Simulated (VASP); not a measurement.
# SiAs5 (P-6m2) in VASP: single point with PBE

Aim: the single point of SiAs5 with PBE.

All numbers are computed with VASP 6.6.1; they aren't measurements. Logs are shortened: lines on timing, memory, paths and dates and some standing lists are left out, and cuts for length are marked.

### Step 1. The cell of the first run

It takes space group P-6m2 (No. 187, hexagonal). The conventional cell has a = 2.948 Å, b = 2.948 Å, c = 14.917 Å, α = 90.00°, β = 90.00°, γ = 120.00°. Within 3.6 Å of Si (site symmetry -6m2) lie 6 As at 2.74 Å and 6 Si at 2.95 Å. As (site symmetry 3m) has 3 Si at 2.74 Å and 9 As at 2.95 to 3.34 Å within 3.6 Å. Within 3.9 Å of As (site symmetry 3m) lie 12 As at 2.95 to 3.34 Å. As (site symmetry -6m2) has 12 As at 2.95 to 2.97 Å within 3.9 Å.

The cell was generated, and may not be a known phase.

### Step 2. Single point, PBE

Input file INCAR:

```
PREC     = Accurate       # precision mode
ENCUT    = 500            # plane-wave cutoff, eV
EDIFF    = 1E-6           # SCF threshold, eV
ISMEAR   = 0              # smearing method
SIGMA    = 0.1            # smearing width, eV
LREAL    = False          # projectors in reciprocal space
LASPH    = True           # aspherical terms in the spheres
NELM     = 120            # most SCF steps
ALGO     = Normal         # electronic algorithm
ISIF     = 2              # what is computed and relaxed
LWAVE    = False          # write WAVECAR
LCHARG   = False          # write CHGCAR
GGA      = PE             # functional
NBANDS   = 24             # bands
GGA_COMPAT= False
```

Input file KPOINTS:

```
regular mesh
0
Gamma
  6 6 1
```

Input file POSCAR:

```
SiAs5
1.0
    2.9475514886      0.0000000025      0.0000000000
   -1.4737757465      2.5526544669      0.0000000000
    0.0000000000      0.0000000000     14.9169641294
Si As
1 5
Direct
    0.6666666667      0.3333333333      0.0000000000
    0.0000000000      0.0000000000      0.8556504932
    0.6666666667      0.3333333333      0.6630723928
    0.0000000000      0.0000000000      0.5000000000
    0.6666666667      0.3333333333      0.3369276072
    0.0000000000      0.0000000000      0.1443495068
```

Potentials or basis: VASP PAW PBE potentials, release 64 (Si, As).

The run is started by

```console
cat potpaw_PBE.64/Si/POTCAR potpaw_PBE.64/As/POTCAR > POTCAR
mpirun -np 1 vasp_std > vasp.out
```

OUTCAR:

```text
PREC = Accurate
   ENCUT = 500
   EDIFF = 1E-6
   ISMEAR = 0
   LREAL = False
   LASPH = True
   NELM = 120
   ISIF = 2
   GGA = PE

 ion  position               nearest neighbor table
   1  0.667  0.333  0.000-   2 2.74   6 2.74   2 2.74   6 2.74   2 2.74   6 2.74
   2  0.000  0.000  0.856-   1 2.74   1 2.74   1 2.74
   3  0.667  0.333  0.663-
   4  0.000  0.000  0.500-
   5  0.667  0.333  0.337-
   6  0.000  0.000  0.144-   1 2.74   1 2.74   1 2.74

  LATTYP: Found a hexagonal cell.
 ALAT       =     2.9475514886
 C/A-ratio  =     5.0607984923

  Lattice vectors:

 A1 = (   2.9475514886,   0.0000000025,   0.0000000000)
 A2 = (  -1.4737757465,   2.5526544669,   0.0000000000)
 A3 = (   0.0000000000,   0.0000000000,  14.9169641294)

Analysis of symmetry for initial positions (statically):
=====================================================================
 Subroutine PRICEL returns:
 Original cell was already a primitive cell.

 Routine SETGRP: Setting up the symmetry group for a
 hexagonal supercell.

 Subroutine GETGRP returns: Found 12 space group operations
 (whereof 12 operations were pure point group operations)
 out of a pool of 24 trial point group operations.

The static configuration has the point symmetry D_3h.

Analysis of symmetry for dynamics (positions and initial velocities):
=====================================================================
 Subroutine PRICEL returns:
 Original cell was already a primitive cell.

 Routine SETGRP: Setting up the symmetry group for a
 hexagonal supercell.

 Subroutine GETGRP returns: Found 12 space group operations
 (whereof 12 operations were pure point group operations)
 out of a pool of 24 trial point group operations.

The dynamic configuration has the point symmetry D_3h.

 Subroutine INISYM returns: Found 12 space group operations
 (whereof 12 operations are pure point group operations),
 and found     1 'primitive' translations

----------------------------------------------------------------------------------------

                                     Primitive cell

  volume of cell :     112.2364

  direct lattice vectors                    reciprocal lattice vectors
     2.947551489  0.000000003  0.000000000     0.339264642  0.195874533  0.000000000
    -1.473775747  2.552654467  0.000000000    -0.000000000  0.391749065  0.000000000
     0.000000000  0.000000000 14.916964129     0.000000000  0.000000000  0.067037769

  length of vectors
     2.947551489  2.947551489 14.916964129     0.391749065  0.391749065  0.067037769

  position of ions in fractional coordinates (direct lattice)
     0.666666667  0.333333333  0.000000000
     0.000000000  0.000000000  0.855650493
     0.666666667  0.333333333  0.663072393
     0.000000000  0.000000000  0.500000000
     0.666666667  0.333333333  0.336927607
     0.000000000  0.000000000  0.144349507

  ion indices of the primitive-cell ions
   primitive index   ion index
                 1           1
                 2           2
                 3           3
                 4           4
                 5           5
                 6           6

----------------------------------------------------------------------------------------

 KPOINTS: regular mesh

Automatic generation of k-mesh.
 Grid dimensions read from file:
 generate k-points for:    6    6    1

 Generating k-lattice:

  Cartesian coordinates                     Fractional coordinates (reciprocal lattice)
     0.056544107  0.032645755  0.000000000     0.166666667  0.000000000  0.000000000
    -0.000000000  0.065291511  0.000000000     0.000000000  0.166666667  0.000000000
     0.000000000  0.000000000  0.067037769     0.000000000  0.000000000  1.000000000

  Length of vectors
     0.065291511  0.065291511  0.067037769

  Shift w.r.t. Gamma in fractional coordinates (k-lattice)
     0.000000000  0.000000000  0.000000000

 Subroutine IBZKPT returns following result:
 ===========================================

 Found      7 irreducible k-points:

 Following reciprocal coordinates:
            Coordinates               Weight
  0.000000  0.000000  0.000000      1.000000
  0.166667  0.000000  0.000000      6.000000
  0.333333 -0.000000  0.000000      6.000000
  0.500000  0.000000  0.000000      3.000000
  0.166667  0.166667  0.000000      6.000000
  0.333333  0.166667  0.000000     12.000000
  0.333333  0.333333  0.000000      2.000000
   k-points           NKPTS =      7   k-points in BZ     NKDIM =      7   number of bands    NBANDS=     24
   number of dos      NEDOS =    301   number of ions     NIONS =      6
   total plane-waves  NPLWV =  64512
   dimension x,y,z NGX =    24 NGY =   24 NGZ =  112
   dimension x,y,z NGXF=    48 NGYF=   48 NGZF=  224
   ions per type =               1   5
   NGX,Y,Z   is equivalent  to a cutoff of  13.54, 13.54, 12.48 a.u.
   NGXF,Y,Z  is equivalent  to a cutoff of  27.07, 27.07, 24.96 a.u.
 SYSTEM =  unknown system
   PREC   = accura    normal or accurate (medium, high low for compatibility)
   ISTART =      0    job   : 0-new  1-cont  2-samecut
   ICHARG =      2    charge: 1-file 2-atom 10-const
   ISPIN  =      1    spin polarized calculation?
   LNONCOLLINEAR =      F non collinear calculations
   LSORBIT =      F    spin-orbit coupling
   LASPH  =      T    aspherical Exc in radial PAW
   ENCUT  =  500.0 eV  36.75 Ry    6.06 a.u.   5.37  5.37 27.20*2*pi/ulx,y,z
   NELM   =    120;   NELMIN=  2; NELMDL= -5     # of ELM steps
   EDIFF  = 0.1E-05   stopping-criterion for ELM
   LREAL  =      F    real-space projection
   EDIFFG = 0.1E-04   stopping-criterion for IOM
   NSW    =      0    number of steps for IOM
   IBRION =     -1    ionic relax: 0-MD 1-quasi-New 2-CG
   NFREE  =      0    steps in history (QN), initial steepest desc. (CG)
   ISIF   =      2    stress and relaxation
   ISYM   =      2    0-nonsym 1-usesym 2-fastsym
   POTIM  = 0.5000    time-step for ionic-motion
   TEBEG  =    0.0;   TEEND  =   0.0 temperature during run
   PSTRESS=    0.0 pullay stress
   NELECT =      29.0000    total number of electrons
   NUPDOWN=      -1.0000    fix difference up-down
   EMIN   =  10.00;   EMAX   =-10.00  energy-range for DOS
   EFERMI =   0.00;   METHOD = LEGACY
   ISMEAR =     0;   SIGMA  =   0.10  broadening in eV -4-tet -1-fermi 0-gaus
   EFERMI_NEDOS =   21; number of points for ismear=-14 and -15
   IALGO  =     38    algorithm
   IMIX   =      4    mixing-type and parameters
     AMIX     =   0.40;   BMIX     =  1.00
     AMIX_MAG =   1.60;   BMIX_MAG =  1.00
  volume/ion in A,a.u.               =      18.71       126.23
  Fermi-wavevector in a.u.,A,eV,Ry     =   1.042708  1.970433 14.792809  1.087241
  Thomas-Fermi vector in A             =   2.177386
   LORBIT       =      0    0 simple, 1 ext, 2 COOP (PROOUT), +10 PAW based schemes
   GGA     = PE    functional components
   LHFCALC =     F    Hartree Fock is set to
   AEXX    =    0.0000 exact exchange contribution
   IVDW    =     0    specifies the selected vdW correction
   LEPSILON=     F    determine dielectric tensor
   LRPA    =     F    only Hartree local field effects (RPA)
 non-spin polarized calculation
 Gauss-broadening in eV      SIGMA  =   0.10
  energy-cutoff  :      500.00
  volume of cell :      112.24
 maximum number of plane-waves:      2899
 NGX is ok and might be reduce to    24
   NGX = 11   NGY = 11   NGZ = 55

 number of electron      29.0000001 magnetization

 Free energy of the ion-electron system (eV)
  ---------------------------------------------------
  ext. energy  EPLUGINS =         0.00000000
  ---------------------------------------------------
  free energy    TOTEN  =       -25.93880211 eV

  energy without entropy =      -25.93283892  energy(sigma->0) =      -25.93582051

 E-fermi :   6.5657     XC(G=0): -10.7014

 val. band max:        6.4969851298   @ k =   0.1667   0.1667   0.0000
 cond. band min:       6.8481668005   @ k =   0.3333   0.1667   0.0000
 fundamental gap:      0.3511816707
 Fermi energy:         6.5657443046

 k-point     1 :       0.0000    0.0000    0.0000
  band No.  band energies     occupation
      1      -8.4682      2.00000
      2      -7.7983      2.00000
      3      -7.4336      2.00000
      4      -6.5634      2.00000
      5      -5.3321      2.00000
      6      -2.5954      2.00000
[... 16 lines left out ...]
     23      14.2159      0.00000
     24      14.2159      0.00000

 k-point     2 :       0.1667    0.0000    0.0000
  band No.  band energies     occupation
      1      -7.8662      2.00000
      2      -7.1971      2.00000
      3      -6.8395      2.00000
      4      -5.9784      2.00000
      5      -4.7669      2.00000
      6      -2.0167      2.00000
[... 16 lines left out ...]
     23      13.2678      0.00000
     24      13.9332      0.00000

 k-point     3 :       0.3333   -0.0000    0.0000
  band No.  band energies     occupation
      1      -6.1139      2.00000
      2      -5.4528      2.00000
      3      -5.1264      2.00000
      4      -4.3187      2.00000
      5      -3.2427      2.00000
      6      -0.4570      2.00000
[... 16 lines left out ...]
     23      11.1171      0.00000
     24      12.5772      0.00000

 k-point     4 :       0.5000    0.0000    0.0000
  band No.  band energies     occupation
      1      -4.0780      2.00000
      2      -3.5482      2.00000
      3      -3.2776      2.00000
      4      -2.8348      2.00000
      5      -2.7549      2.00000
      6      -0.8321      2.00000
[... 16 lines left out ...]
     23      10.2434      0.00000
     24      11.9667      0.00000

 k-point     5 :       0.1667    0.1667    0.0000
  band No.  band energies     occupation
      1      -6.6842      2.00000
      2      -6.0186      2.00000
      3      -5.6794      2.00000
      4      -4.8461      2.00000
      5      -3.7004      2.00000
      6      -0.9155      2.00000
[... 16 lines left out ...]
     23      10.9167      0.00000
     24      12.2638      0.00000

 k-point     6 :       0.3333    0.1667    0.0000
  band No.  band energies     occupation
      1      -4.5151      2.00000
      2      -3.8981      2.00000
      3      -3.6216      2.00000
      4      -2.9696      2.00000
      5      -2.3467      2.00000
      6       0.1427      2.00000
[... 16 lines left out ...]
     23      10.7404      0.00000
     24      10.7950      0.00000

 k-point     7 :       0.3333    0.3333    0.0000
  band No.  band energies     occupation
      1      -2.7935      2.00000
      2      -2.6008      2.00000
      3      -2.5111      2.00000
      4      -2.2724      2.00000
      5      -2.2106      2.00000
      6       0.3047      2.00000
[... 16 lines left out ...]
     23      10.3600      0.00000
     24      10.6827      0.00000

------------------------ aborting loop because EDIFF is reached ----------------------------------------

  FORCE on cell =-STRESS in cart. coord.  units (eV):
  Direction    XX          YY          ZZ          XY          YZ          ZX
  --------------------------------------------------------------------------------------
  -------------------------------------------------------------------------------------
  Total        0.1415597      0.1415597     -0.0561021     -0.0000000      0.0000000      0.0000000
  in kB        2.0207674      2.0207674     -0.8008593     -0.0000000      0.0000000      0.0000000
  external PRESSURE =       1.0802252 kB  Pullay stress =       0.0000000 kB

 VOLUME and BASIS-vectors are now :
 -----------------------------------------------------------------------------
  energy-cutoff  :      500.00
  volume of cell :      112.24
      direct lattice vectors                 reciprocal lattice vectors
     2.947551489  0.000000003  0.000000000     0.339264642  0.195874533  0.000000000
    -1.473775747  2.552654467  0.000000000    -0.000000000  0.391749065  0.000000000
     0.000000000  0.000000000 14.916964129     0.000000000  0.000000000  0.067037769

 POSITION                                       TOTAL-FORCE (eV/Angst)
 -----------------------------------------------------------------------------------
      1.47378      0.85088      0.00000        -0.000000      0.000000      0.000000
      0.00000      0.00000     12.76371        -0.000000      0.000000      0.009612
      1.47378      0.85088      9.89103         0.000000     -0.000000      0.005878
      0.00000      0.00000      7.45848        -0.000000      0.000000      0.000000
      1.47378      0.85088      5.02594         0.000000     -0.000000     -0.005878
      0.00000      0.00000      2.15326        -0.000000      0.000000     -0.009612
 -----------------------------------------------------------------------------------
    total drift:                               -0.000000      0.000000      0.000000

  FREE ENERGIE OF THE ION-ELECTRON SYSTEM (eV)
  ---------------------------------------------------
  free  energy   TOTEN  =       -25.9388021134 eV

  energy  without entropy=      -25.9328389158  energy(sigma->0) =      -25.93582051
```

It took 20 s on 1 thread of Intel Xeon 8481C, shared host; peak memory 0.23 GiB.

Results:

```
Free energy            : -25.9388 eV
Pressure               : 0.1 GPa
Largest force          : 0.010 eV/Å
Band gap on the k mesh : zero (an odd number of electrons rules out a gap without spin polarisation)
```

Forces on the atoms (eV/Å):
```
Si   0.000  0.000  0.000
As   0.000  0.000  0.010
As   0.000  0.000  0.006
As   0.000  0.000  0.000
As   0.000  0.000 -0.006
As   0.000  0.000 -0.010
```

Stress tensor (GPa, compression positive):
```
 0.20  0.00  0.00
 0.00  0.20  0.00
 0.00  0.00 -0.08
```

Caveat: the k points lie up to 0.42 Å⁻¹ apart, too coarse for converged energies and pressures of a metal; this functional lacks dispersion, which binds layers or chains, so the pressure and a relaxed spacing across them are unreliable; an odd number of electrons without spin polarisation forces a metal; a magnetic or distorted state may lie lower.

The gap in the log of VASP goes by the Fermi energy; the results here count the filled bands.